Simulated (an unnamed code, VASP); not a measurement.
One calculation of Cl, two programs

```
Cl
1.0
     6.13256    0.00000    0.00000
     0.00000    6.13256    0.00000
     0.00000    0.00000    6.13256
Cl
8
Direct
  0.50000 0.50000 0.50000
  0.00000 0.00000 0.00000
  0.25000 0.00000 0.50000
  0.50000 0.25000 0.00000
  0.50000 0.75000 0.00000
  0.75000 0.00000 0.50000
  0.00000 0.50000 0.75000
  0.00000 0.50000 0.25000
```

Alike in both runs: task relaxation of cell and atoms; functional PBE; k mesh 4 × 4 × 4; occupations gaussian, width 0.1 eV; no spin polarisation.

|  | VASP | unnamed code |
| --- | --- | --- |
| version | VASP 6.6.1 | unnamed code |
| potentials or method | VASP PAW PBE potentials, release 64 (Cl), cutoff 600 eV | scalar-relativistic, plane waves, PAW |
| valence electrons in the cell | 56 | 56 |

```csv
,VASP,unnamed code,unnamed code less VASP
"gap on the k mesh at the Fermi level, each at its own relaxed structure (eV)",none,none,-
relaxed volume (Å³/atom),20.98,20.93,-0.053
relaxed cell length with the largest relative difference (Å),5.516,5.512,-0.0046
```

A gap of «none» marks a metal or a gap that the smearing closes.

Noted on VASP's run: the volume moved by over 15 %.
